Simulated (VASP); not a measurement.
# SrAl3O2 (P6mm) in VASP: notebook

Runs on SrAl3O2. Level: PBE. Tasks: single point, relaxation of cell and atoms.

All numbers are computed with VASP 6.6.1; they aren't measurements. Logs are shortened: lines on timing, memory, paths and dates and some standing lists are left out, and cuts for length are marked.

### Step 1. The cell of the first run

The structure is hexagonal, space group P6mm (No. 183). The conventional cell has a = 5.213 Å, b = 5.213 Å, c = 5.039 Å, α = 90.00°, β = 90.00°, γ = 120.00°. Sr (site symmetry 6mm) has 12 O at 3.41 to 4.57 Å and 12 Al at 3.45 to 3.81 Å within 4.6 Å. Within 2.5 Å of Al (site symmetry 2mm) lie 2 O at 1.91 Å. Within 2.5 Å of O (site symmetry 3m) lie 3 Al at 1.91 Å.

The cell was generated, and may not be a known phase.

### Step 2. Single point, PBE

Contents of INCAR:

```
ALGO = Normal
EDIFF = 1E-6
ENCUT = 520
GGA = PE
ISIF = 2
ISMEAR = 0
LASPH = T
LCHARG = T
LELF = T
LREAL = F
LVHAR = T
LWAVE = F
NBANDS = 24
NELM = 80
PREC = Accurate
SIGMA = 0.1
```

Contents of KPOINTS:

```
k-points
0
Gamma
  12 12 8
```

Contents of POSCAR:

```
SrAl3O2
1.0
    5.2134116711      0.0000000000      0.0000000000
   -2.6067058356      4.5149469476      0.0000000000
    0.0000000000      0.0000000000      5.0385761132
Sr Al O
1 3 2
Direct
    0.0000000000      0.0000000000      0.0949084892
    0.5000000000      0.0000000000      0.5447771708
    0.0000000000      0.5000000000      0.5447771708
    0.5000000000      0.5000000000      0.5447771708
    0.3333333333      0.6666666667      0.7783180143
    0.6666666667      0.3333333333      0.7783180143
```

Potentials or basis: VASP PAW PBE potentials, release 64 (Sr_sv, Al, O).

The run is started by

```
$ cat potpaw_PBE.64/Sr_sv/POTCAR potpaw_PBE.64/Al/POTCAR potpaw_PBE.64/O/POTCAR > POTCAR
$ mpirun -np 1 vasp_std > vasp.out
```

OUTCAR:

```text
EDIFF = 1E-6
   ENCUT = 520
   GGA = PE
   ISIF = 2
   ISMEAR = 0
   LASPH = T
   LREAL = F
   NELM = 80
   PREC = Accurate

 ion  position               nearest neighbor table
   1  0.000  0.000  0.095-   5 3.41   6 3.41   6 3.41   5 3.41   6 3.41   5 3.41   2 3.45   2 3.45
                             4 3.45   4 3.45   3 3.45   3 3.45   2 3.81   2 3.81   4 3.81   4 3.81
   2  0.500  0.000  0.545-   5 1.91   6 1.91   3 2.61   3 2.61   4 2.61   4 2.61   1 3.45   1 3.45
                             1 3.81   1 3.81
   3  0.000  0.500  0.545-   5 1.91   6 1.91   4 2.61   4 2.61   2 2.61   2 2.61   1 3.45   1 3.45
                             1 3.81   1 3.81
   4  0.500  0.500  0.545-   5 1.91   6 1.91   3 2.61   3 2.61   2 2.61   2 2.61   1 3.45   1 3.45
                             1 3.81   1 3.81
   5  0.333  0.667  0.778-   3 1.91   2 1.91   4 1.91   1 3.41   1 3.41   1 3.41
   6  0.667  0.333  0.778-   3 1.91   2 1.91   4 1.91   1 3.41   1 3.41   1 3.41

  LATTYP: Found a hexagonal cell.
 ALAT       =     5.2134116711
 C/A-ratio  =     0.9664642716

  Lattice vectors:

 A1 = (   5.2134116711,   0.0000000000,   0.0000000000)
 A2 = (  -2.6067058356,   4.5149469476,   0.0000000000)
 A3 = (   0.0000000000,   0.0000000000,   5.0385761132)

Analysis of symmetry for initial positions (statically):
=====================================================================
 Subroutine PRICEL returns:
 Original cell was already a primitive cell.

 Routine SETGRP: Setting up the symmetry group for a
 hexagonal supercell.

 Subroutine GETGRP returns: Found 12 space group operations
 (whereof 12 operations were pure point group operations)
 out of a pool of 24 trial point group operations.

The static configuration has the point symmetry C_6v.

Analysis of symmetry for dynamics (positions and initial velocities):
=====================================================================
 Subroutine PRICEL returns:
 Original cell was already a primitive cell.

 Routine SETGRP: Setting up the symmetry group for a
 hexagonal supercell.

 Subroutine GETGRP returns: Found 12 space group operations
 (whereof 12 operations were pure point group operations)
 out of a pool of 24 trial point group operations.

The dynamic configuration has the point symmetry C_6v.

 Subroutine INISYM returns: Found 12 space group operations
 (whereof 12 operations are pure point group operations),
 and found     1 'primitive' translations

----------------------------------------------------------------------------------------

                                     Primitive cell

  volume of cell :     118.5994

  direct lattice vectors                    reciprocal lattice vectors
     5.213411671  0.000000000  0.000000000     0.191812975  0.110743272  0.000000000
    -2.606705836  4.514946948  0.000000000     0.000000000  0.221486545  0.000000000
     0.000000000  0.000000000  5.038576113     0.000000000  0.000000000  0.198468769

  length of vectors
     5.213411671  5.213411671  5.038576113     0.221486545  0.221486545  0.198468769

  position of ions in fractional coordinates (direct lattice)
     0.000000000  0.000000000  0.094908489
     0.500000000  0.000000000  0.544777171
     0.000000000  0.500000000  0.544777171
     0.500000000  0.500000000  0.544777171
     0.333333333  0.666666667  0.778318014
     0.666666667  0.333333333  0.778318014

  ion indices of the primitive-cell ions
   primitive index   ion index
                 1           1
                 2           2
                 3           3
                 4           4
                 5           5
                 6           6

----------------------------------------------------------------------------------------

 KPOINTS: k-points

Automatic generation of k-mesh.
 Grid dimensions read from file:
 generate k-points for:   12   12    8

 Generating k-lattice:

  Cartesian coordinates                     Fractional coordinates (reciprocal lattice)
     0.015984415  0.009228606  0.000000000     0.083333333  0.000000000  0.000000000
     0.000000000  0.018457212  0.000000000     0.000000000  0.083333333  0.000000000
     0.000000000  0.000000000  0.024808596     0.000000000  0.000000000  0.125000000

  Length of vectors
     0.018457212  0.018457212  0.024808596

  Shift w.r.t. Gamma in fractional coordinates (k-lattice)
     0.000000000  0.000000000  0.000000000

 Subroutine IBZKPT returns following result:
 ===========================================

 Found     95 irreducible k-points:

 Following reciprocal coordinates:
            Coordinates               Weight
  0.000000  0.000000  0.000000      1.000000
  0.083333 -0.000000  0.000000      6.000000
  0.166667 -0.000000  0.000000      6.000000
  0.250000  0.000000  0.000000      6.000000
  0.333333  0.000000  0.000000      6.000000
  0.416667  0.000000  0.000000      6.000000
[... 16 lines left out ...]
  0.250000  0.000000  0.125000     12.000000
  0.333333  0.000000  0.125000     12.000000
 [... further k-points ...]
   k-points           NKPTS =     95   k-points in BZ     NKDIM =     95   number of bands    NBANDS=     24
   number of dos      NEDOS =    301   number of ions     NIONS =      6
   total plane-waves  NPLWV =  64000
   dimension x,y,z NGX =    40 NGY =   40 NGZ =   40
   dimension x,y,z NGXF=    80 NGYF=   80 NGZF=   80
   ions per type =               1   3   2
   NGX,Y,Z   is equivalent  to a cutoff of  12.76, 12.76, 13.20 a.u.
   NGXF,Y,Z  is equivalent  to a cutoff of  25.51, 25.51, 26.40 a.u.
 SYSTEM =  unknown system
   PREC   = accura    normal or accurate (medium, high low for compatibility)
   ISTART =      0    job   : 0-new  1-cont  2-samecut
   ICHARG =      2    charge: 1-file 2-atom 10-const
   ISPIN  =      1    spin polarized calculation?
   LNONCOLLINEAR =      F non collinear calculations
   LSORBIT =      F    spin-orbit coupling
   LASPH  =      T    aspherical Exc in radial PAW
   ENCUT  =  520.0 eV  38.22 Ry    6.18 a.u.   9.69  9.69  9.37*2*pi/ulx,y,z
   NELM   =     80;   NELMIN=  2; NELMDL= -5     # of ELM steps
   EDIFF  = 0.1E-05   stopping-criterion for ELM
   LREAL  =      F    real-space projection
   EDIFFG = 0.1E-04   stopping-criterion for IOM
   NSW    =      0    number of steps for IOM
   IBRION =     -1    ionic relax: 0-MD 1-quasi-New 2-CG
   NFREE  =      0    steps in history (QN), initial steepest desc. (CG)
   ISIF   =      2    stress and relaxation
   ISYM   =      2    0-nonsym 1-usesym 2-fastsym
   POTIM  = 0.5000    time-step for ionic-motion
   TEBEG  =    0.0;   TEEND  =   0.0 temperature during run
   PSTRESS=    0.0 pullay stress
   NELECT =      31.0000    total number of electrons
   NUPDOWN=      -1.0000    fix difference up-down
   EMIN   =  10.00;   EMAX   =-10.00  energy-range for DOS
   EFERMI =   0.00;   METHOD = LEGACY
   ISMEAR =     0;   SIGMA  =   0.10  broadening in eV -4-tet -1-fermi 0-gaus
   EFERMI_NEDOS =   21; number of points for ismear=-14 and -15
   IALGO  =     38    algorithm
   IMIX   =      4    mixing-type and parameters
     AMIX     =   0.40;   BMIX     =  1.00
     AMIX_MAG =   1.60;   BMIX_MAG =  1.00
  volume/ion in A,a.u.               =      19.77       133.39
  Fermi-wavevector in a.u.,A,eV,Ry     =   1.046730  1.978032 14.907130  1.095643
  Thomas-Fermi vector in A             =   2.181580
   LORBIT       =      0    0 simple, 1 ext, 2 COOP (PROOUT), +10 PAW based schemes
   GGA     = PE    functional components
   LHFCALC =     F    Hartree Fock is set to
   AEXX    =    0.0000 exact exchange contribution
   IVDW    =     0    specifies the selected vdW correction
   LEPSILON=     F    determine dielectric tensor
   LRPA    =     F    only Hartree local field effects (RPA)
 non-spin polarized calculation
 Gauss-broadening in eV      SIGMA  =   0.10
  energy-cutoff  :      520.00
  volume of cell :      118.60
 maximum number of plane-waves:      3259
 NGX is ok and might be reduce to    40

 number of electron      31.0000005 magnetization

 Free energy of the ion-electron system (eV)
  ---------------------------------------------------
  ext. energy  EPLUGINS =         0.00000000
  ---------------------------------------------------
  free energy    TOTEN  =       -30.02177505 eV

  energy without entropy =      -30.01235727  energy(sigma->0) =      -30.01706616

 E-fermi :   4.4611     XC(G=0):  -8.9018

 val. band max:        4.4524231254   @ k =   0.3333   0.0833   0.3750
 cond. band min:       4.4626958938   @ k =   0.1667   0.0833   0.2500
 fundamental gap:      0.0102727684
 Fermi energy:         4.4611058557

 k-point     1 :       0.0000    0.0000    0.0000
  band No.  band energies     occupation
      1     -31.7236      2.00000
      2     -16.0822      2.00000
      3     -15.4474      2.00000
      4     -13.7290      2.00000
      5     -13.7290      2.00000
      6     -13.6648      2.00000
[... 16 lines left out ...]
     23       8.5659      0.00000
     24       8.5659      0.00000

 k-point     2 :       0.0833   -0.0000    0.0000
  band No.  band energies     occupation
      1     -31.7236      2.00000
      2     -16.0735      2.00000
      3     -15.4573      2.00000
      4     -13.7294      2.00000
      5     -13.7292      2.00000
      6     -13.6648      2.00000
[... 16 lines left out ...]
     23       8.6162      0.00000
     24       8.6281      0.00000

 k-point     3 :       0.1667   -0.0000    0.0000
  band No.  band energies     occupation
      1     -31.7235      2.00000
      2     -16.0484      2.00000
      3     -15.4866      2.00000
      4     -13.7305      2.00000
      5     -13.7296      2.00000
      6     -13.6648      2.00000
[... 16 lines left out ...]
     23       8.7710      0.00000
     24       8.8103      0.00000
[... 514 lines left out ...]
 k-point    23 :       0.2500    0.0000    0.1250
  band No.  band energies     occupation
      1     -31.7233      2.00000
      2     -16.0083      2.00000
      3     -15.5315      2.00000
      4     -13.7315      2.00000
      5     -13.7300      2.00000
      6     -13.6676      2.00000
[... 16 lines left out ...]
     23       8.9753      0.00000
     24       9.1481      0.00000

 k-point    24 :       0.3333    0.0000    0.1250
  band No.  band energies     occupation
      1     -31.7231      2.00000
      2     -15.9586      2.00000
      3     -15.5868      2.00000
      4     -13.7329      2.00000
      5     -13.7295      2.00000
      6     -13.6688      2.00000
[... 16 lines left out ...]
     23       9.2007      0.00000
     24       9.4392      0.00000

 [... further k-points ...]

------------------------ aborting loop because EDIFF is reached ----------------------------------------

  FORCE on cell =-STRESS in cart. coord.  units (eV):
  Direction    XX          YY          ZZ          XY          YZ          ZX
  --------------------------------------------------------------------------------------
  -------------------------------------------------------------------------------------
  Total        0.0211628      0.0211628      0.0281469     -0.0000000     -0.0000000      0.0000000
  in kB        0.2858913      0.2858913      0.3802413     -0.0000000     -0.0000000      0.0000000
  external PRESSURE =       0.3173413 kB  Pullay stress =       0.0000000 kB

 VOLUME and BASIS-vectors are now :
 -----------------------------------------------------------------------------
  energy-cutoff  :      520.00
  volume of cell :      118.60
      direct lattice vectors                 reciprocal lattice vectors
     5.213411671  0.000000000  0.000000000     0.191812975  0.110743272  0.000000000
    -2.606705836  4.514946948  0.000000000     0.000000000  0.221486545  0.000000000
     0.000000000  0.000000000  5.038576113     0.000000000  0.000000000  0.198468769

 POSITION                                       TOTAL-FORCE (eV/Angst)
 -----------------------------------------------------------------------------------
      0.00000      0.00000      0.47820        -0.000000      0.000000     -0.002782
      2.60671      0.00000      2.74490        -0.000000     -0.000000     -0.007602
     -1.30335      2.25747      2.74490         0.000000      0.000000     -0.007602
      1.30335      2.25747      2.74490         0.000000      0.000000     -0.007602
     -0.00000      3.00996      3.92161        -0.000000      0.000000      0.012794
      2.60671      1.50498      3.92161         0.000000     -0.000000      0.012794
 -----------------------------------------------------------------------------------
    total drift:                               -0.000000     -0.000000     -0.000123

  FREE ENERGIE OF THE ION-ELECTRON SYSTEM (eV)
  ---------------------------------------------------
  free  energy   TOTEN  =       -30.0217750462 eV

  energy  without entropy=      -30.0123572691  energy(sigma->0) =      -30.01706616
```

Run time: 2.3 min. Hardware: 1 thread of Intel Xeon 6975P-C (Granite Rapids), shared host; peak memory 0.42 GiB.

What came out:

```yaml
Free_energy: -30.0218 eV
Pressure: 0.0 GPa
Largest_force: 0.013 eV/Å
Band_gap_on_the_k_mesh: zero (an odd number of electrons rules out a gap without spin polarisation)
```

Forces on the atoms (eV/Å):
```
Sr   0.000  0.000 -0.003
Al   0.000  0.000 -0.008
Al   0.000  0.000 -0.008
Al   0.000  0.000 -0.008
O    0.000  0.000  0.013
O    0.000  0.000  0.013
```

Levels at points of the mesh, in eV from the Fermi level:
| k point | band 13 | band 14 | band 15 | band 16 | band 17 | band 18 | band 19 | band 20 |
| --- | --- | --- | --- | --- | --- | --- | --- | --- |
| (0.00, 0.00, 0.00) | -4.59 | -0.37 | 0.11 | 0.11 | 0.47 | 0.47 | 0.75 | 3.24 |
| (0.50, 0.00, 0.00) | -3.21 | -2.92 | -1.15 | -0.94 | 2.29 | 2.89 | 3.04 | 3.44 |
| (0.00, 0.00, 0.50) | -3.30 | -0.77 | -0.24 | -0.24 | -0.04 | -0.04 | 1.44 | 3.28 |
| (0.50, 0.00, 0.50) | -2.58 | -2.58 | -1.23 | -0.15 | 1.85 | 1.94 | 2.92 | 3.14 |

### Step 3. Single point, PBE, collinear spin, ferromagnetic start

This run uses another cell than the first one, of 15.95 Å³/atom.

Contents of INCAR:

```
  PREC = Accurate
  ENCUT = 520
  EDIFF = 1E-6
  ISMEAR = 0
  SIGMA = 0.1
  LREAL = F
  LASPH = T
  NELM = 150
  ALGO = Normal
  ISIF = 2
  LWAVE = F
  LCHARG = F
  ISPIN = 2
  MAGMOM = 0 0 0 0 1 1
  LORBIT = 11
  GGA = PE
  NBANDS = 28
```

Contents of KPOINTS:

```
regular mesh
0
Gamma
  6 6 4
```

Contents of POSCAR:

```
SrAl3O2
1.0
    4.4117922200      0.0000000000      0.0000000000
   -2.2058961100      3.8207241300      0.0000000000
    0.0000000000      0.0000000000      5.6772736800
Sr Al O
1 3 2
Direct
    0.0000000000      0.0000000000      0.0946666900
    0.5000000000      0.0000000000      0.4385398000
    0.0000000000      0.5000000000      0.4385398000
    0.5000000000      0.5000000000      0.4385398000
    0.3333333300      0.6666666700      0.9377949700
    0.6666666700      0.3333333300      0.9377949700
```

Potentials or basis: VASP PAW PBE potentials, release 64 (Sr_sv, Al, O).

The run is started by

```
$ cat potpaw_PBE.64/Sr_sv/POTCAR potpaw_PBE.64/Al/POTCAR potpaw_PBE.64/O/POTCAR > POTCAR
$ mpirun -np 1 vasp_std > vasp.out
```

OUTCAR:

```text
PREC = Accurate
   ENCUT = 520
   EDIFF = 1E-6
   ISMEAR = 0
   LREAL = F
   LASPH = T
   NELM = 150
   ISIF = 2
   ISPIN = 2
   LORBIT = 11
   GGA = PE

 ion  position               nearest neighbor table
   1  0.000  0.000  0.095-   5 2.70   6 2.70   5 2.70   6 2.70   6 2.70   5 2.70   3 2.95   3 2.95
                             4 2.95   4 2.95   2 2.95   2 2.95
   2  0.500  0.000  0.439-   3 2.21   4 2.21   4 2.21   3 2.21   1 2.95   1 2.95
   3  0.000  0.500  0.439-   2 2.21   2 2.21   4 2.21   4 2.21   1 2.95   1 2.95
   4  0.500  0.500  0.439-   2 2.21   2 2.21   3 2.21   3 2.21   1 2.95   1 2.95
   5  0.333  0.667  0.938-   1 2.70   1 2.70   1 2.70
   6  0.667  0.333  0.938-   1 2.70   1 2.70   1 2.70

  LATTYP: Found a hexagonal cell.
 ALAT       =     4.4117922200
 C/A-ratio  =     1.2868406754

  Lattice vectors:

 A1 = (   4.4117922200,   0.0000000000,   0.0000000000)
 A2 = (  -2.2058961100,   3.8207241300,   0.0000000000)
 A3 = (   0.0000000000,   0.0000000000,   5.6772736800)

[... 1473 lines left out ...]
  -------------------------------------------------------------------------------------
  Total       27.1381583     27.1381582     -4.0750121      0.0000000      0.0000000      0.0000000
  in kB      454.3498529    454.3498509    -68.2242739      0.0000000      0.0000000      0.0000000
  external PRESSURE =     280.1584766 kB  Pullay stress =       0.0000000 kB

 VOLUME and BASIS-vectors are now :
 -----------------------------------------------------------------------------
  energy-cutoff  :      520.00
  volume of cell :       95.70
      direct lattice vectors                 reciprocal lattice vectors
     4.411792220  0.000000000  0.000000000     0.226665253  0.130865245  0.000000000
    -2.205896110  3.820724130  0.000000000     0.000000000  0.261730490  0.000000000
     0.000000000  0.000000000  5.677273680     0.000000000  0.000000000  0.176140883

 POSITION                                       TOTAL-FORCE (eV/Angst)
 -----------------------------------------------------------------------------------
      0.00000      0.00000      0.53745        -0.000000      0.000000     -5.569049
      2.20590      0.00000      2.48971        -0.000000     -0.000000      1.581886
     -1.10295      1.91036      2.48971        -0.000000     -0.000000      1.581886
      1.10295      1.91036      2.48971        -0.000000     -0.000000      1.581886
     -0.00000      2.54715      5.32412        -0.000000      0.000000      0.411696
      2.20590      1.27357      5.32412         0.000000      0.000000      0.411696
 -----------------------------------------------------------------------------------
    total drift:                                0.000000      0.000000      0.000029

  FREE ENERGIE OF THE ION-ELECTRON SYSTEM (eV)
  ---------------------------------------------------
  free  energy   TOTEN  =       -18.7169785253 eV

  energy  without entropy=      -18.6856395421  energy(sigma->0) =      -18.70130903

 total charge

# of ion       s       p       d       tot
------------------------------------------
    1        2.023   5.801   0.320   8.144
    2        0.514   0.526   0.000   1.040
    3        0.514   0.526   0.000   1.040
    4        0.514   0.526   0.000   1.040
    5        1.602   3.158   0.000   4.760
    6        1.602   3.158   0.000   4.760
--------------------------------------------------
tot          6.770  13.695   0.320  20.784

 magnetization (x)

# of ion       s       p       d       tot
------------------------------------------
    1        0.000   0.000   0.000   0.000
    2       -0.000  -0.000   0.000  -0.000
    3       -0.000  -0.000   0.000  -0.000
    4       -0.000  -0.000   0.000  -0.000
    5        0.000   0.000   0.000   0.000
    6        0.000   0.000   0.000   0.000
--------------------------------------------------
tot          0.000   0.001   0.000   0.001
```

stdout:

```text
POSCAR found type information on POSCAR SrAlO
 POSCAR found :  3 types and       6 ions
 scaLAPACK will be used
 LDA part: xc-table for (Slater+PW92), standard interpolation
 POSCAR, INCAR and KPOINTS ok, starting setup
 FFT: planning ... GRIDC
 FFT: planning ... GRID_SOFT
 FFT: planning ... GRID
 WAVECAR not read
 entering main loop
```

It took 70 s on 1 thread of Intel Xeon 6975P-C (Granite Rapids), shared host; peak memory 0.31 GiB.

What came out:

```yaml
Free_energy: -18.7170 eV
Pressure: 28.0 GPa
Largest_force: 5.569 eV/Å
Net_moment: 0.00 μB per cell
Valence_electrons_inside_the_program's_atomic_spheres: Sr 8.14; Al 1.04; O 4.76
```

Forces in eV/Å, atoms in the order of the input:
```
Sr   0.000  0.000 -5.569
Al   0.000  0.000  1.582
Al   0.000  0.000  1.582
Al   0.000  0.000  1.582
O    0.000  0.000  0.412
O    0.000  0.000  0.412
```

Caveat: the stress differs along the axes, from -7 to 45 GPa; forces of over 1 eV/Å act on the atoms, so gaps and moduli don't describe the material at rest.

(Part 1 of 2 ends here.)

The gap in the log of VASP goes by the Fermi energy; the results here count the filled bands.